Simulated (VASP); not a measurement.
# AlSi16 (a cell with a defect) in VASP: single point with LDA

Aim: the single point of AlSi16 (a cell with a defect) with LDA.

All numbers are computed with VASP 6.6.1; they aren't measurements. Logs are shortened: lines on timing, memory, paths and dates and some standing lists are left out, and cuts for length are marked.

### Step 1. The cell of the first run

The cell holds a defect, 17 atoms: a = 7.679 Å, b = 7.679 Å, c = 7.679 Å, α = 60.00°, β = 60.00°, γ = 60.00°.

### Step 2. Single point, LDA, collinear spin, zero start

INCAR reads:

```
SYSTEM = AlSi16
PREC     = Accurate       ! precision mode
ENCUT    = 520            ! plane-wave cutoff, eV
EDIFF    = 1E-6           ! SCF threshold, eV
ISMEAR   = 0              ! smearing method
SIGMA    = 0.05           ! smearing width, eV
LREAL    = Auto         
LASPH    = .TRUE.         ! aspherical terms in the spheres
NELM     = 150            ! most SCF steps
ALGO     = Normal         ! electronic algorithm
ISIF     = 2              ! what is computed and relaxed
LWAVE    = .FALSE.        ! write WAVECAR
LCHARG   = .FALSE.        ! write CHGCAR
ISPIN    = 2              ! spin polarisation
MAGMOM   = 0 0 0 0 0 0 0 0 0 0 0 0 0 0 0 0 0 ! initial moments
LORBIT   = 11             ! projections on sites
NBANDS   = 52             ! bands
```

KPOINTS reads:

```
Automatic mesh
0
G
  2 2 2
  0 0 0
```

POSCAR reads:

```
AlSi16
1.0
    0.0000000000      5.4300000000      5.4300000000
    5.4300000000      0.0000000000      5.4300000000
    5.4300000000      5.4300000000      0.0000000000
Si Al
16 1
Direct
   -0.0436885820      0.0139499079      0.0148309392
    0.1219806630      0.1135372007      0.1141416206
    0.0039019337     -0.0258610497      0.5109840700
    0.1219864641      0.1135494475      0.6503188766
    0.0038746777      0.5103400552     -0.0251522099
    0.1220392265      0.6495968692      0.1141872928
    0.0038538674      0.5103301105      0.5109385820
    0.1695610497      0.6095523941      0.6103971455
    0.4939059853     -0.0008461326     -0.0012851750
    0.5822688766      0.1396077348      0.1392526703
    0.4939059853     -0.0008420810      0.5086127993
    0.6319666667      0.1164998158      0.6259657459
    0.4939550645      0.5089686924     -0.0012631676
    0.6319562615      0.6263890424      0.1160941989
    0.5436122468      0.4858459484      0.4854557090
    0.6319363720      0.6263848066      0.6259540516
    1.0629464088      0.3116075506      0.3126465930
```

Potentials or basis: VASP PAW LDA potentials, release 64 (Si, Al).

Launch:

```bash
$ cat potpaw_LDA.64/Si/POTCAR potpaw_LDA.64/Al/POTCAR > POTCAR
$ mpirun -np 1 vasp_std > vasp.out
```

OUTCAR:

```text
SYSTEM = AlSi16
   PREC = Accurate
   ENCUT = 520
   EDIFF = 1E-6
   ISMEAR = 0
   LREAL = Auto
   LASPH = .TRUE.
   NELM = 150
   ISIF = 2
   ISPIN = 2
   LORBIT = 11

 ion  position               nearest neighbor table
   1  0.956  0.014  0.015-   6 2.30   4 2.30   2 2.30  10 2.35
   2  0.122  0.114  0.114-   1 2.30   9 2.34  17 2.40   5 2.49   3 2.49
   3  0.004  0.974  0.511-   8 2.30  12 2.34  17 2.40   4 2.49   2 2.49
   4  0.122  0.114  0.650-   1 2.30  11 2.33  17 2.41   7 2.49   3 2.49
   5  0.004  0.510  0.975-   8 2.30  14 2.33  17 2.41   6 2.49   2 2.49
   6  0.122  0.650  0.114-   1 2.30  13 2.33  17 2.41   7 2.49   5 2.49
   7  0.004  0.510  0.511-   8 2.30  16 2.33  17 2.41   6 2.49   4 2.49
   8  0.170  0.610  0.610-   7 2.30   5 2.30   3 2.30  15 2.35
   9  0.494  0.999  0.999-  10 2.33   2 2.34  12 2.34  14 2.34
  10  0.582  0.140  0.139-   9 2.33  11 2.33  13 2.33   1 2.35  17 3.26
  11  0.494  0.999  0.509-  10 2.33   4 2.33  12 2.34  16 2.34
  12  0.632  0.116  0.626-  15 2.33   3 2.34   9 2.34  11 2.34
  13  0.494  0.509  0.999-  10 2.33   6 2.33  14 2.34  16 2.34
  14  0.632  0.626  0.116-  15 2.33   5 2.33   9 2.34  13 2.34
  15  0.544  0.486  0.485-  12 2.33  14 2.33  16 2.33   8 2.35  17 3.26
  16  0.632  0.626  0.626-  15 2.33   7 2.33  11 2.34  13 2.34
  17  0.063  0.312  0.313-   3 2.40   2 2.40   4 2.41   5 2.41   7 2.41   6 2.41  10 3.26  15 3.26

  LATTYP: Found a face centered cubic cell.
 ALAT       =    10.8600000000

  Lattice vectors:

 A1 = (   0.0000000000,   5.4300000000,   5.4300000000)
 A2 = (   5.4300000000,   0.0000000000,   5.4300000000)
 A3 = (   5.4300000000,   5.4300000000,   0.0000000000)

Analysis of symmetry for initial positions (statically):
=====================================================================
 Subroutine PRICEL returns:
 Original cell was already a primitive cell.

 Routine SETGRP: Setting up the symmetry group for a
 face centered cubic supercell.

 Subroutine GETGRP returns: Found  1 space group operations
 (whereof  1 operations were pure point group operations)
 out of a pool of 48 trial point group operations.

The static configuration has the point symmetry C_1 .

Analysis of symmetry for dynamics (positions and initial velocities):
=====================================================================
 Subroutine PRICEL returns:
 Original cell was already a primitive cell.

 Routine SETGRP: Setting up the symmetry group for a
 face centered cubic supercell.

 Subroutine GETGRP returns: Found  1 space group operations
 (whereof  1 operations were pure point group operations)
 out of a pool of 48 trial point group operations.

The dynamic configuration has the point symmetry C_1 .

Analysis of structural, dynamic, and magnetic symmetry:
=====================================================================
 Subroutine PRICEL returns:
 Original cell was already a primitive cell.

 Routine SETGRP: Setting up the symmetry group for a
 face centered cubic supercell.

 Subroutine GETGRP returns: Found  1 space group operations
 (whereof  1 operations were pure point group operations)
 out of a pool of 48 trial point group operations.

The overall configuration has the point symmetry C_1 .

 Subroutine INISYM returns: Found  1 space group operations
 (whereof  1 operations are pure point group operations),
 and found     1 'primitive' translations

----------------------------------------------------------------------------------------

                                     Primitive cell

  volume of cell :     320.2060

  direct lattice vectors                    reciprocal lattice vectors
     0.000000000  5.430000000  5.430000000    -0.092081031  0.092081031  0.092081031
     5.430000000  0.000000000  5.430000000     0.092081031 -0.092081031  0.092081031
     5.430000000  5.430000000  0.000000000     0.092081031  0.092081031 -0.092081031

  length of vectors
     7.679179644  7.679179644  7.679179644     0.159489025  0.159489025  0.159489025

  position of ions in fractional coordinates (direct lattice)
     0.956311418  0.013949908  0.014830939
     0.121980663  0.113537201  0.114141621
     0.003901934  0.974138950  0.510984070
     0.121986464  0.113549447  0.650318877
     0.003874678  0.510340055  0.974847790
     0.122039227  0.649596869  0.114187293
[... 9 lines left out ...]
     0.631936372  0.626384807  0.625954052
[... 66 lines left out ...]
 SYSTEM =  AlSi16
   PREC   = accura    normal or accurate (medium, high low for compatibility)
   ISTART =      0    job   : 0-new  1-cont  2-samecut
   ICHARG =      2    charge: 1-file 2-atom 10-const
   ISPIN  =      2    spin polarized calculation?
   LNONCOLLINEAR =      F non collinear calculations
   LSORBIT =      F    spin-orbit coupling
   LASPH  =      T    aspherical Exc in radial PAW
   ENCUT  =  520.0 eV  38.22 Ry    6.18 a.u.  14.28 14.28 14.28*2*pi/ulx,y,z
   NELM   =    150;   NELMIN=  2; NELMDL= -5     # of ELM steps
   EDIFF  = 0.1E-05   stopping-criterion for ELM
   LREAL  =      T    real-space projection
   EDIFFG = 0.1E-04   stopping-criterion for IOM
   NSW    =      0    number of steps for IOM
   IBRION =     -1    ionic relax: 0-MD 1-quasi-New 2-CG
   NFREE  =      0    steps in history (QN), initial steepest desc. (CG)
   ISIF   =      2    stress and relaxation
   ISYM   =      2    0-nonsym 1-usesym 2-fastsym
   POTIM  = 0.5000    time-step for ionic-motion
   TEBEG  =    0.0;   TEEND  =   0.0 temperature during run
   PSTRESS=    0.0 pullay stress
   NELECT =      67.0000    total number of electrons
   NUPDOWN=      -1.0000    fix difference up-down
   EMIN   =  10.00;   EMAX   =-10.00  energy-range for DOS
   EFERMI =   0.00;   METHOD = LEGACY
   ISMEAR =     0;   SIGMA  =   0.05  broadening in eV -4-tet -1-fermi 0-gaus
   EFERMI_NEDOS =   21; number of points for ismear=-14 and -15
   IALGO  =     38    algorithm
   IMIX   =      4    mixing-type and parameters
     AMIX     =   0.40;   BMIX     =  1.00
     AMIX_MAG =   1.60;   BMIX_MAG =  1.00
  volume/ion in A,a.u.               =      18.84       127.11
  Fermi-wavevector in a.u.,A,eV,Ry     =   0.971904  1.836632 12.852022  0.944597
  Thomas-Fermi vector in A             =   2.102159
   LORBIT       =     11    0 simple, 1 ext, 2 COOP (PROOUT), +10 PAW based schemes
   GGA     = CA    functional components
   LHFCALC =     F    Hartree Fock is set to
   AEXX    =    0.0000 exact exchange contribution
   IVDW    =     0    specifies the selected vdW correction
   LEPSILON=     F    determine dielectric tensor
   LRPA    =     F    only Hartree local field effects (RPA)
 spin polarized calculation
 Gauss-broadening in eV      SIGMA  =   0.05
  energy-cutoff  :      520.00
  volume of cell :      320.21
 maximum number of plane-waves:      8646
 NGX is ok and might be reduce to    60

 number of electron      67.0000000 magnetization       0.0000139

 number of electron      67.0000000 magnetization      -0.0000004

 Free energy of the ion-electron system (eV)
  ---------------------------------------------------
  ext. energy  EPLUGINS =         0.00000000
  ---------------------------------------------------
  free energy    TOTEN  =       -95.36101695 eV

  energy without entropy =      -95.34514867  energy(sigma->0) =      -95.35308281

 E-fermi :   6.7539     XC(G=0):  -9.8437

 val. band max:        6.6819913673   @ k =   0.5000   0.0000   0.5000
 cond. band min:       6.7845108004   @ k =   0.5000   0.0000   0.5000
 fundamental gap:      0.1025194331
 Fermi energy:         6.7539206167

 spin component 1

 k-point     1 :       0.0000    0.0000    0.0000
  band No.  band energies     occupation
      1      -5.9906      1.00000
      2      -3.6034      1.00000
      3      -3.5523      1.00000
      4      -3.5523      1.00000
      5      -3.5199      1.00000
      6      -2.1280      1.00000
[... 373 lines left out ...]
     44      10.2088      0.00000
     45      10.4054      0.00000
 Fermi energy:         6.7539206167

 spin component 2

 k-point     1 :       0.0000    0.0000    0.0000
  band No.  band energies     occupation
      1      -5.9906      1.00000
      2      -3.6034      1.00000
      3      -3.5523      1.00000
      4      -3.5523      1.00000
      5      -3.5199      1.00000
      6      -2.1280      1.00000
[... 373 lines left out ...]
     44      10.2088      0.00000
     45      10.4054      0.00000
 [bands above 45 left out]

------------------------ aborting loop because EDIFF is reached ----------------------------------------

  FORCE on cell =-STRESS in cart. coord.  units (eV):
  Direction    XX          YY          ZZ          XY          YZ          ZX
  --------------------------------------------------------------------------------------
  -------------------------------------------------------------------------------------
  Total        3.9749762      3.9775064      3.9821594      1.4285094     -1.4274518      1.4276057
  in kB       19.8891228     19.9017829     19.9250646      7.1476653     -7.1423735      7.1431434
  external PRESSURE =      19.9053235 kB  Pullay stress =       0.0000000 kB

 VOLUME and BASIS-vectors are now :
 -----------------------------------------------------------------------------
  energy-cutoff  :      520.00
  volume of cell :      320.21
      direct lattice vectors                 reciprocal lattice vectors
     0.000000000  5.430000000  5.430000000    -0.092081031  0.092081031  0.092081031
     5.430000000  0.000000000  5.430000000     0.092081031 -0.092081031  0.092081031
     5.430000000  5.430000000  0.000000000     0.092081031  0.092081031 -0.092081031

 POSITION                                       TOTAL-FORCE (eV/Angst)
 -----------------------------------------------------------------------------------
      0.15628      5.27330      5.26852         0.037729     -0.033342     -0.020637
      1.23630      1.28214      1.27886        -0.008288     -0.023813     -0.018056
      8.06422      2.79583      5.31076        -0.020483      0.022734     -0.012104
      4.14780      4.19362      1.27896         0.022593      0.002331     -0.014849
      8.06457      5.31446      2.79219        -0.012565      0.004192      0.018816
      4.14735      1.28271      4.18998         0.013013     -0.010838     -0.012887
[... 9 lines left out ...]
      6.80020      6.83035      6.83268        -0.001878      0.016956      0.012846
      3.38970      2.03947      2.03383         0.017352     -0.005538      0.022891
 -----------------------------------------------------------------------------------
    total drift:                               -0.005535      0.003069      0.002795

  FREE ENERGIE OF THE ION-ELECTRON SYSTEM (eV)
  ---------------------------------------------------
  free  energy   TOTEN  =       -95.3610169469 eV

  energy  without entropy=      -95.3451486654  energy(sigma->0) =      -95.35308281

 total charge

# of ion       s       p       d       tot
------------------------------------------
    1        0.761   0.961   0.000   1.722
    2        0.764   0.933   0.000   1.697
    3        0.764   0.933   0.000   1.697
    4        0.764   0.933   0.000   1.697
    5        0.764   0.933   0.000   1.697
    6        0.764   0.933   0.000   1.697
[... 9 lines left out ...]
   16        0.752   0.957   0.000   1.709
   17        0.468   0.419   0.000   0.887
--------------------------------------------------
tot         12.587  15.608   0.000  28.195

 magnetization (x)

# of ion       s       p       d       tot
------------------------------------------
    1        0.000   0.000   0.000   0.000
    2        0.000   0.000   0.000   0.000
    3        0.000  -0.000   0.000  -0.000
    4        0.000   0.000   0.000   0.000
    5        0.000  -0.000   0.000  -0.000
    6       -0.000   0.000   0.000   0.000
[... 9 lines left out ...]
   16       -0.000  -0.000   0.000  -0.000
   17        0.000   0.000   0.000   0.000
--------------------------------------------------
tot          0.000   0.000   0.000   0.000
```

It took 4.8 min on 1 thread of Intel Xeon 6975P-C (Granite Rapids), shared host; peak memory 0.48 GiB.

Results:

| Property | Result |
| --- | --- |
| Free energy | -95.3610 eV |
| Pressure | 2.0 GPa |
| Largest force | 0.060 eV/Å |
| Net moment | 0.00 μB per cell |
| Valence electrons inside the program's atomic spheres | Si 1.72, 1.70, 1.71 (each value once); Al 0.89 |

Forces in eV/Å, atoms in the order of the input:
```
Si   0.038 -0.033 -0.021
Si  -0.008 -0.024 -0.018
Si  -0.020  0.023 -0.012
Si   0.023  0.002 -0.015
Si  -0.013  0.004  0.019
Si   0.013 -0.011 -0.013
Si  -0.010  0.011  0.015
Si  -0.025  0.030  0.042
Si   0.001 -0.016 -0.021
Si   0.033 -0.034 -0.037
Si   0.013 -0.002 -0.020
Si  -0.019  0.018  0.002
Si   0.013 -0.015 -0.001
Si  -0.018  0.002  0.013
Si  -0.036  0.034  0.031
Si  -0.002  0.017  0.013
Al   0.017 -0.006  0.023
```

Stress tensor (GPa, compression positive):
```
 1.99  0.71  0.71
 0.71  1.99 -0.71
 0.71 -0.71  1.99
```

Levels at points of the mesh, in eV from the Fermi level:
Spin up:
```
           k point  band 29  band 30  band 31  band 32  band 33  band 34  band 35  band 36  band 37  band 38
(0.00, 0.00, 0.00)    -1.51    -1.35    -1.04    -0.70    -0.70    -0.57    -0.18    -0.18     0.06     0.06
(0.50, 0.00, 0.00)    -1.46    -1.45    -1.34    -1.34    -0.48     0.28     0.35     0.35     1.04     1.04
(0.00, 0.50, 0.00)    -1.45    -1.45    -1.42    -1.38    -0.31     0.04     0.40     0.53     0.77     0.93
(0.00, 0.00, 0.50)    -1.45    -1.45    -1.42    -1.38    -0.31     0.04     0.40     0.53     0.77     0.93
(0.50, 0.50, 0.50)    -1.45    -1.45    -1.42    -1.38    -0.31     0.04     0.40     0.53     0.77     0.93
(0.50, 0.50, 0.00)    -2.10    -1.99    -1.96    -1.80    -0.07     0.03     0.99     1.48     1.48     1.54
(0.00, 0.50, 0.50)    -2.10    -1.99    -1.96    -1.80    -0.07     0.03     0.99     1.48     1.48     1.54
(0.50, 0.00, 0.50)    -2.10    -1.99    -1.96    -1.80    -0.07     0.03     0.99     1.48     1.48     1.54
```
Spin down:
| k point | band 30 | band 31 | band 32 | band 33 | band 34 | band 35 | band 36 | band 37 |
| --- | --- | --- | --- | --- | --- | --- | --- | --- |
| (0.00, 0.00, 0.00) | -1.35 | -1.04 | -0.70 | -0.70 | -0.57 | -0.18 | -0.18 | 0.06 |
| (0.50, 0.00, 0.00) | -1.45 | -1.34 | -1.34 | -0.48 | 0.28 | 0.35 | 0.35 | 1.04 |
| (0.00, 0.50, 0.00) | -1.45 | -1.42 | -1.38 | -0.31 | 0.04 | 0.40 | 0.53 | 0.77 |
| (0.00, 0.00, 0.50) | -1.45 | -1.42 | -1.38 | -0.31 | 0.04 | 0.40 | 0.53 | 0.77 |
| (0.50, 0.50, 0.50) | -1.45 | -1.42 | -1.38 | -0.31 | 0.04 | 0.40 | 0.53 | 0.77 |
| (0.50, 0.50, 0.00) | -1.99 | -1.96 | -1.80 | -0.07 | 0.03 | 0.99 | 1.48 | 1.48 |
| (0.00, 0.50, 0.50) | -1.99 | -1.96 | -1.80 | -0.07 | 0.03 | 0.99 | 1.48 | 1.48 |
| (0.50, 0.00, 0.50) | -1.99 | -1.96 | -1.80 | -0.07 | 0.03 | 0.99 | 1.48 | 1.48 |

Caveat: the k points lie up to 0.50 Å⁻¹ apart; no moment was typed at the start, so none could form.
